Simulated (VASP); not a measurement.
Sn, 2 atoms in the cell. Symmetry: Fd-3m, No. 227, cubic system. Conventional cell: a = 6.568 Å, b = 6.568 Å, c = 6.568 Å, α = 90.00°, β = 90.00°, γ = 90.00°. Within 3.7 Å of Sn (site symmetry -43m) lie 4 Sn at 2.84 Å. This isn't the form of Sn at room conditions, which is tetragonal (white tin).

| Property | Result |
| --- | --- |
| Program | VASP 6.6.1 |
| Task | single point |
| Functional | r2SCAN |
| Potentials or basis | VASP PAW PBE potentials, release 64 (Sn_d) |
| Cutoff | 520 eV |
| k mesh | 9 × 9 × 9 |
| Occupations | fermi-dirac, width 0.1 eV |
| Spin | no spin polarisation |
| Dipole correction | no |
| Further INCAR settings | ALGO = Normal; EDIFF = 1e-07; NBANDS = 21 |

Potentials or basis: VASP PAW PBE potentials, release 64 (Sn_d).

Run with:

```sh
$ cat potpaw_PBE.64/Sn_d/POTCAR > POTCAR
$ cp INCAR.step1 INCAR
$ mpirun -np 1 vasp_std > vasp.out
$ cp INCAR.step2 INCAR
$ mpirun -np 1 vasp_std > vasp.out
```

Hardware: 1 thread of Intel(R) Xeon(R) Platinum 8259CL CPU @ 2.50GHz (Skylake/Cascade Lake), with other jobs on the host.

**Question.** Estimate the wall time of this run.

**Answer.** It took 2.8 min on 1 thread of Intel(R) Xeon(R) Platinum 8259CL CPU @ 2.50GHz (Skylake/Cascade Lake) (shared host), peak memory 0.23 GiB. Counts: k points 35.
